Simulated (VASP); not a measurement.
Wanted: the native input for a VASP 6.6.1 run.

```
Task                   : single point
Functional             : PBE
Potentials or basis    : VASP PAW PBE potentials, release 64 (P, Ga_d, As)
Cutoff                 : 520 eV
k mesh                 : 6 × 4 × 4
Occupations            : fermi-dirac, width 0.02 eV
Spin                   : no spin polarisation
Dipole correction      : no
Further INCAR settings : ALGO = Normal; EDIFF = 1e-06; NBANDS = 46
```

The structure of Ga4AsP3 lies in POSCAR:

```
Ga4AsP3
1.0
    3.9364944014      0.0000000000      0.0000000000
    0.0000000000      7.8703438964      0.0000000000
    0.0000000000      0.0000000000      5.5594865321
P Ga As
3 4 1
Direct
    0.0000000000      0.2460602512     -0.0000079042
    0.5000000000      0.0000000000      0.4999074852
    0.0000000000      0.7539397488     -0.0000079042
    0.5000000000      0.2429491419      0.7545525844
    0.0000000000      0.0000000000      0.2541259789
    0.5000000000      0.7570508581      0.7545525844
    0.0000000000      0.5000000000      0.2366917182
    0.5000000000      0.5000000000      0.5001854573
```

These files were run (other wordings do the same):

INCAR

```
SYSTEM = Ga4AsP3
PREC = Accurate
ENCUT = 520
EDIFF = 1E-6
ISMEAR = -1
SIGMA = 0.02
LREAL = .FALSE.
LASPH = .TRUE.
NELM = 60
ALGO = Normal
ISIF = 2
LWAVE = .FALSE.
LCHARG = .FALSE.
GGA = PE
NBANDS = 46
```

KPOINTS

```
regular mesh
0
G
  6 4 4
  0 0 0
```

Potentials or basis: VASP PAW PBE potentials, release 64 (P, Ga_d, As).

Launch:

```console
$ cat potpaw_PBE.64/P/POTCAR potpaw_PBE.64/Ga_d/POTCAR potpaw_PBE.64/As/POTCAR > POTCAR
$ mpirun -np 1 vasp_std > vasp.out
```

It gave:

```yaml
Pressure: 0.0 GPa
Largest_force: 0.016 eV/Å
Band_gap_on_the_k_mesh: 1.15 eV
```

It took 3.7 min on 1 thread of Intel(R) Xeon(R) Platinum 8488C (Sapphire Rapids), with other jobs on the host, peak memory 0.4 GiB.
